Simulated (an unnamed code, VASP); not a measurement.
KC in VASP and in the unnamed code

```
K C
1.0
     7.99506    0.00000    0.00000
    -3.99753    6.92392    0.00000
     0.00000    0.00000    3.89020
K C
3 3
Direct
  0.64429 0.97748 0.50000
  0.02252 0.66681 0.50000
  0.33319 0.35571 0.50000
  0.23003 0.56350 0.00000
  0.43650 0.66653 0.00000
  0.33347 0.76997 0.00000
```

Alike in both runs: functional PBE; k mesh 3 × 3 × 4; occupations gaussian, width 0.1 eV; no spin polarisation.

The unnamed code relaxed the structure, and its values are those at the end. VASP's run is a single point on that final structure, the one shown.

|  | VASP | unnamed code |
| --- | --- | --- |
| version | VASP 6.6.1 | unnamed code |
| potentials or method | VASP PAW PBE potentials, release 64 (K_sv, C) | scalar-relativistic, plane waves, PAW |
| plane-wave cutoff (eV) | 520 | 420 |
| valence electrons in the cell | 39 | 39 |

|  | VASP | unnamed code | unnamed code less VASP |
| --- | --- | --- | --- |
| gap on the k mesh at the Fermi level (eV) | none | none | - |
| pressure (GPa) | 0.1 | 0.0 | -0.12 |
| rms of the force components (eV/Å) | 0.071 | 0.001 | -0.0702 |

A gap of «none» marks a metal or a gap that the smearing closes.

The k mesh is coarse, so the values compare programs but aren't converged.

Cost of the runs:

|  | VASP | unnamed code |
| --- | --- | --- |
| wall time | not given | 46 s |
| run on | 1 core | 1 thread |
| processor | Intel Xeon Platinum 8259CL (Skylake/Cascade Lake) | Intel Xeon 6975P-C (Granite Rapids) |
| launch command | `mpirun -np 1 vasp_std > vasp.out` | `dft run input.yaml --threads 1 --pin off --max-ram 2560MiB --backend cpu --events-out ev --progress --plain --runs-dir out` |

Each run was timed once on a shared host, so it is rough. The unnamed code's time covers its whole relaxation, of 23 steps. The unnamed code was a development build.
